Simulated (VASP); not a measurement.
Write the native input for VASP 6.6.1 that does the following.

```
Task                   : single point
Functional             : PBEsol
Potentials or basis    : VASP PAW PBE potentials, release 64 (Sb)
Cutoff                 : 500 eV
k mesh                 : 9 × 9 × 9
Occupations            : fermi-dirac, width 0.05 eV
Spin                   : no spin polarisation
Dipole correction      : no
Further INCAR settings : ALGO = Normal; EDIFF = 1e-06; NBANDS = 12
```

The structure of Sb lies in POSCAR:

```
Sb
1.0
    2.1542000000      1.2437279499      3.7580000000
   -2.1542000000      1.2437279499      3.7580000000
    0.0000000000     -2.4874558998      3.7580000000
Sb
2
Direct
    0.2346877960      0.2346877960      0.2346877960
    0.7653122040      0.7653122040      0.7653122040
```

The input as run:

INCAR

```
SYSTEM = Sb
  PREC = Accurate
  ENCUT = 500
  EDIFF = 1E-6
  ISMEAR = -1
  SIGMA = 0.05
  LREAL = .FALSE.
  LASPH = .TRUE.
  NELM = 120
  ALGO = Normal
  ISIF = 2
  LWAVE = .FALSE.
  LCHARG = .FALSE.
  GGA = PS
  NBANDS = 12
  GGA_COMPAT = .FALSE.
```

KPOINTS

```
Automatic mesh
0
G
  9 9 9
  0 0 0
```

Potentials or basis: VASP PAW PBE potentials, release 64 (Sb).

Launch:

```sh
$ cat potpaw_PBE.64/Sb/POTCAR > POTCAR
$ mpirun -np 1 vasp_std > vasp.out
```

Results of the run:

| Quantity | Value |
| --- | --- |
| Pressure | -0.1 GPa |
| Largest force | 0.043 eV/Å |

Caveat: the PAW data sets were made with another functional, which shifts forces and pressure a little.

Wall time 46 s on 1 thread of Intel Xeon 8481C (shared host), peak memory 0.22 GiB.
